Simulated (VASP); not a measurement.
# MoS2 (R3m) in VASP: single point with LDA+U

Aim: the single point of MoS2 with LDA+U.

Program: VASP 6.6.1. These are calculated values, not measurements. Logs are shortened: lines on timing, memory, paths and dates and some standing lists are left out, and cuts for length are marked.

**1. The cell of the first run**

It takes space group R3m (No. 160, trigonal). The conventional cell has a = 3.163 Å, b = 3.163 Å, c = 18.370 Å, α = 90.00°, β = 90.00°, γ = 120.00°. Mo (site symmetry 3m) has 6 S at 2.36 Å and 6 Mo at 3.16 Å within 3.2 Å. S (site symmetry 3m) has 3 Mo at 2.36 Å and 7 S at 3.00 to 3.16 Å within 3.2 Å. S (site symmetry 3m) has 3 Mo at 2.36 Å and 7 S at 3.00 to 3.16 Å within 3.2 Å.

**2. Single point, LDA+U, collinear spin, zero start**

Contents of INCAR:

```
SYSTEM = MoS2
ALGO = Normal
EDIFF = 1E-6
ENCUT = 500
GGA = CA
GGA_COMPAT = .False.
ISIF = 2
ISMEAR = 0
ISPIN = 2
LASPH = .True.
LCHARG = .False.
LDAU = .True.
LDAUJ = 0.5 0
LDAUL = 2 -1
LDAUPRINT = 1
LDAUTYPE = 1
LDAUU = 4 0
LMAXMIX = 4
LORBIT = 11
LREAL = .False.
LWAVE = .False.
MAGMOM = 0 0 0
NBANDS = 24
NELM = 200
PREC = Accurate
SIGMA = 0.05
```

Contents of KPOINTS:

```
k-points
0
Gamma
  7 7 7
  0 0 0
```

Contents of POSCAR:

```
MoS2
1.0
    1.5814998900      0.9130793900      6.1233282100
   -1.5814998900      0.9130793900      6.1233282100
    0.0000000000     -1.8261587800      6.1233282100
Mo S
1 2
Direct
    0.0000000000      0.0000000000      0.0000000000
    0.7484000000      0.7484000000      0.7484000000
    0.5849000000      0.5849000000      0.5849000000
```

Potentials or basis: VASP PAW LDA potentials, release 64 (Mo_sv, S).

Command:

```
$ cat potpaw_LDA.64/Mo_sv/POTCAR potpaw_LDA.64/S/POTCAR > POTCAR
$ mpirun -np 1 vasp_std > vasp.out
```

OUTCAR:

```text
SYSTEM = MoS2
   EDIFF = 1E-6
   ENCUT = 500
   GGA = CA
   ISIF = 2
   ISMEAR = 0
   ISPIN = 2
   LASPH = .True.
   LORBIT = 11
   LREAL = .False.
   NELM = 200
   PREC = Accurate

 ion  position               nearest neighbor table
   1  0.000  0.000  0.000-   2 2.36   2 2.36   2 2.36   3 2.36   3 2.36   3 2.36
   2  0.748  0.748  0.748-   1 2.36   1 2.36   1 2.36
   3  0.585  0.585  0.585-   1 2.36   1 2.36   1 2.36

  LATTYP: Found a trigonal (rhomboedric) cell.
 ALAT       =     6.3898360106
 COS(alpha) =     0.8774851015

  Lattice vectors:

 A1 = (   1.5814998900,   0.9130793900,   6.1233282100)
 A2 = (  -1.5814998900,   0.9130793900,   6.1233282100)
 A3 = (   0.0000000000,  -1.8261587800,   6.1233282100)

Analysis of symmetry for initial positions (statically):
=====================================================================
 Subroutine PRICEL returns:
 Original cell was already a primitive cell.

 Routine SETGRP: Setting up the symmetry group for a
 trigonal (rhombohedral) supercell.

 Subroutine GETGRP returns: Found  6 space group operations
 (whereof  6 operations were pure point group operations)
 out of a pool of 12 trial point group operations.

The static configuration has the point symmetry C_3v.

Analysis of symmetry for dynamics (positions and initial velocities):
=====================================================================
 Subroutine PRICEL returns:
 Original cell was already a primitive cell.

 Routine SETGRP: Setting up the symmetry group for a
 trigonal (rhombohedral) supercell.

 Subroutine GETGRP returns: Found  6 space group operations
 (whereof  6 operations were pure point group operations)
 out of a pool of 12 trial point group operations.

The dynamic configuration has the point symmetry C_3v.

Analysis of structural, dynamic, and magnetic symmetry:
=====================================================================
 Subroutine PRICEL returns:
 Original cell was already a primitive cell.

 Routine SETGRP: Setting up the symmetry group for a
 trigonal (rhombohedral) supercell.

 Subroutine GETGRP returns: Found  6 space group operations
 (whereof  6 operations were pure point group operations)
 out of a pool of 12 trial point group operations.

The overall configuration has the point symmetry C_3v.

 Subroutine INISYM returns: Found  6 space group operations
 (whereof  6 operations are pure point group operations),
 and found     1 'primitive' translations

----------------------------------------------------------------------------------------

                                     Primitive cell

  volume of cell :      53.0538

  direct lattice vectors                    reciprocal lattice vectors
     1.581499890  0.913079390  6.123328210     0.316155571  0.182532503  0.054436627
    -1.581499890  0.913079390  6.123328210    -0.316155571  0.182532503  0.054436627
     0.000000000 -1.826158780  6.123328210     0.000000000 -0.365065006  0.054436627

  length of vectors
     6.389836011  6.389836011  6.389836012     0.369101349  0.369101349  0.369101348

  position of ions in fractional coordinates (direct lattice)
     0.000000000  0.000000000  0.000000000
     0.748400000  0.748400000  0.748400000
     0.584900000  0.584900000  0.584900000

  ion indices of the primitive-cell ions
   primitive index   ion index
                 1           1
                 2           2
[... 67 lines left out ...]
   ISPIN  =      2    spin polarized calculation?
   LNONCOLLINEAR =      F non collinear calculations
   LSORBIT =      F    spin-orbit coupling
   LASPH  =      T    aspherical Exc in radial PAW
   ENCUT  =  500.0 eV  36.75 Ry    6.06 a.u.  11.65 11.65 11.65*2*pi/ulx,y,z
   NELM   =    200;   NELMIN=  2; NELMDL= -5     # of ELM steps
   EDIFF  = 0.1E-05   stopping-criterion for ELM
   LREAL  =      F    real-space projection
[... 7 lines left out ...]
   TEBEG  =    0.0;   TEEND  =   0.0 temperature during run
   PSTRESS=    0.0 pullay stress
   NELECT =      26.0000    total number of electrons
   NUPDOWN=      -1.0000    fix difference up-down
   EMIN   =  10.00;   EMAX   =-10.00  energy-range for DOS
   EFERMI =   0.00;   METHOD = LEGACY
   ISMEAR =     0;   SIGMA  =   0.05  broadening in eV -4-tet -1-fermi 0-gaus
   EFERMI_NEDOS =   21; number of points for ismear=-14 and -15
   IALGO  =     38    algorithm
   IMIX   =      4    mixing-type and parameters
     AMIX     =   0.40;   BMIX     =  1.00
     AMIX_MAG =   1.60;   BMIX_MAG =  1.00
  volume/ion in A,a.u.               =      17.68       119.34
  Fermi-wavevector in a.u.,A,eV,Ry     =   1.290705  2.439079 22.666222  1.665920
  Thomas-Fermi vector in A             =   2.422520
   LORBIT       =     11    0 simple, 1 ext, 2 COOP (PROOUT), +10 PAW based schemes
 LDA+U is selected, type is set to LDAUTYPE =  1
   angular momentum for each species LDAUL =     2   -1
   U (eV)           for each species LDAUU =   4.0  0.0
   J (eV)           for each species LDAUJ =   0.5  0.0
   GGA     = CA    functional components
   LHFCALC =     F    Hartree Fock is set to
   AEXX    =    0.0000 exact exchange contribution
   IVDW    =     0    specifies the selected vdW correction
   LEPSILON=     F    determine dielectric tensor
   LRPA    =     F    only Hartree local field effects (RPA)
 spin polarized calculation
 Gauss-broadening in eV      SIGMA  =   0.05
  energy-cutoff  :      500.00
  volume of cell :       53.05
 maximum number of plane-waves:      1359
   NGX = 23   NGY = 23   NGZ = 23

 number of electron      26.0000001 magnetization       0.0000000

atom =   1  type =  1  l = 2

 onsite density matrix

spin component  1

  0.4014 -0.0000 -0.0000  0.0004 -0.0000
 -0.0000  0.3948  0.0000  0.0000  0.0004
 -0.0000  0.0000  0.4277 -0.0000  0.0000
  0.0004  0.0000 -0.0000  0.3948  0.0000
 -0.0000  0.0004  0.0000  0.0000  0.4014

spin component  2

  0.4014  0.0000 -0.0000  0.0004 -0.0000
  0.0000  0.3948  0.0000 -0.0000  0.0004
 -0.0000  0.0000  0.4277 -0.0000  0.0000
  0.0004 -0.0000 -0.0000  0.3948  0.0000
 -0.0000  0.0004  0.0000  0.0000  0.4014

 occupancies and eigenvectors

  o =  0.3948  v =  0.0531  0.0000  0.0000 -0.9986 -0.0000  0.0000  0.0000  0.0000  0.0000  0.0000      0.0000  0.0000  0.0000  0.0000  0.0000  0.0000  0.0000  0.0000  0.0000  0.0000
  o =  0.3948  v =  0.0000 -0.9986 -0.0000 -0.0000  0.0531  0.0000  0.0000  0.0000  0.0000  0.0000      0.0000  0.0000  0.0000  0.0000  0.0000  0.0000  0.0000  0.0000  0.0000  0.0000
  o =  0.3948  v =  0.0000  0.0000  0.0000  0.0000  0.0000  0.0531  0.0000  0.0000 -0.9986 -0.0000      0.0000  0.0000  0.0000  0.0000  0.0000  0.0000  0.0000  0.0000  0.0000  0.0000
  o =  0.3948  v =  0.0000  0.0000  0.0000  0.0000  0.0000 -0.0000  0.9986  0.0000  0.0000 -0.0531      0.0000  0.0000  0.0000  0.0000  0.0000  0.0000  0.0000  0.0000  0.0000  0.0000
  o =  0.4014  v = -0.9986 -0.0000  0.0000 -0.0531 -0.0000  0.0000  0.0000  0.0000  0.0000  0.0000      0.0000  0.0000  0.0000  0.0000  0.0000  0.0000  0.0000  0.0000  0.0000  0.0000
  o =  0.4014  v = -0.0000  0.0531 -0.0000 -0.0000  0.9986  0.0000  0.0000  0.0000  0.0000  0.0000      0.0000  0.0000  0.0000  0.0000  0.0000  0.0000  0.0000  0.0000  0.0000  0.0000
  o =  0.4014  v =  0.0000  0.0000  0.0000  0.0000  0.0000  0.9986  0.0000 -0.0000  0.0531  0.0000      0.0000  0.0000  0.0000  0.0000  0.0000  0.0000  0.0000  0.0000  0.0000  0.0000
  o =  0.4014  v =  0.0000  0.0000  0.0000  0.0000  0.0000  0.0000 -0.0531  0.0000  0.0000 -0.9986      0.0000  0.0000  0.0000  0.0000  0.0000  0.0000  0.0000  0.0000  0.0000  0.0000
  o =  0.4277  v =  0.0000 -0.0000 -1.0000  0.0000 -0.0000  0.0000  0.0000  0.0000  0.0000  0.0000      0.0000  0.0000  0.0000  0.0000  0.0000  0.0000  0.0000  0.0000  0.0000  0.0000
  o =  0.4277  v =  0.0000  0.0000  0.0000  0.0000  0.0000 -0.0000  0.0000  1.0000  0.0000  0.0000      0.0000  0.0000  0.0000  0.0000  0.0000  0.0000  0.0000  0.0000  0.0000  0.0000

 number of electron      26.0000001 magnetization      -0.0000000

 Free energy of the ion-electron system (eV)
  ---------------------------------------------------
  ext. energy  EPLUGINS =         0.00000000
  ---------------------------------------------------
  free energy    TOTEN  =       -20.20358368 eV

  energy without entropy =      -20.20358368  energy(sigma->0) =      -20.20358368

 E-fermi :   7.9325     XC(G=0): -11.1075

 val. band max:        7.7264675614   @ k =   0.4286   0.4286   0.4286
 cond. band min:       8.6373973354   @ k =  -0.2857   0.2857   0.0000
 fundamental gap:      0.9109297740
 Fermi energy:         7.9325074955

 spin component 1

 k-point     1 :       0.0000    0.0000    0.0000
  band No.  band energies     occupation
      1     -53.9096      1.00000
      2     -28.2663      1.00000
      3     -28.0533      1.00000
      4     -28.0533      1.00000
      5      -7.6068      1.00000
      6      -5.7245      1.00000
[... 1289 lines left out ...]
     23      18.7942      0.00000
     24      19.5714      0.00000

 [... further k-points ...]

------------------------ aborting loop because EDIFF is reached ----------------------------------------

  FORCE on cell =-STRESS in cart. coord.  units (eV):
  Direction    XX          YY          ZZ          XY          YZ          ZX
  --------------------------------------------------------------------------------------
  -------------------------------------------------------------------------------------
  Total        0.3887318      0.3887318      2.8192049      0.0000000      0.0000000      0.0000000
  in kB       11.7393534     11.7393535     85.1374687      0.0000000      0.0000000      0.0000000
  external PRESSURE =      36.2053919 kB  Pullay stress =       0.0000000 kB

 VOLUME and BASIS-vectors are now :
 -----------------------------------------------------------------------------
  energy-cutoff  :      500.00
  volume of cell :       53.05
      direct lattice vectors                 reciprocal lattice vectors
     1.581499890  0.913079390  6.123328210     0.316155571  0.182532503  0.054436627
    -1.581499890  0.913079390  6.123328210    -0.316155571  0.182532503  0.054436627
     0.000000000 -1.826158780  6.123328210     0.000000000 -0.365065006  0.054436627

 POSITION                                       TOTAL-FORCE (eV/Angst)
 -----------------------------------------------------------------------------------
      0.00000      0.00000      0.00000         0.000000      0.000000     -0.002092
      0.00000      0.00000     13.74810         0.000000      0.000000      1.076334
      0.00000      0.00000     10.74460         0.000000     -0.000000     -1.074242
 -----------------------------------------------------------------------------------
    total drift:                                0.000000     -0.000000     -0.000021

  FREE ENERGIE OF THE ION-ELECTRON SYSTEM (eV)
  ---------------------------------------------------
  free  energy   TOTEN  =       -20.2035836790 eV

  energy  without entropy=      -20.2035836790  energy(sigma->0) =      -20.20358368

 total charge

# of ion       s       p       d       tot
------------------------------------------
    1        2.315   6.247   3.982  12.545
    2        1.361   2.364   0.000   3.724
    3        1.361   2.363   0.000   3.724
--------------------------------------------------
tot          5.037  10.974   3.982  19.993

 magnetization (x)

# of ion       s       p       d       tot
------------------------------------------
    1       -0.000  -0.000  -0.000  -0.000
    2        0.000   0.000   0.000   0.000
    3       -0.000  -0.000   0.000  -0.000
--------------------------------------------------
tot         -0.000  -0.000  -0.000  -0.000
```

It took 5.6 min on 1 thread of Intel Xeon (Emerald Rapids), shared host; peak memory 0.3 GiB.

What came out:

- Free energy: -20.2036 eV
- Pressure: 3.6 GPa
- Largest force: 1.076 eV/Å
- Band gap on the k mesh: 0.91 eV (least direct gap 2.00 eV)
- Net moment: 0.00 μB per cell
- Valence electrons inside the program's atomic spheres: Mo 12.54; S 3.72

Forces in eV/Å, atoms in the order of the input:
```
Mo   0.000  0.000 -0.002
S    0.000  0.000  1.076
S    0.000  0.000 -1.074
```

Stress tensor (GPa, compression positive):
```
1.17 0.00 0.00
0.00 1.17 0.00
0.00 0.00 8.51
```

Eigenvalues of the final occupation matrices:
```csv
site,spin,trace,eigenvalues
site 1 d,1,2.02,0.39 0.39 0.40 0.40 0.43
site 1 d,2,2.02,0.39 0.39 0.40 0.40 0.43
```

Caveat: the stress differs along the axes, from 1 to 9 GPa; forces of over 1 eV/Å act on the atoms, so gaps and moduli don't describe the material at rest.
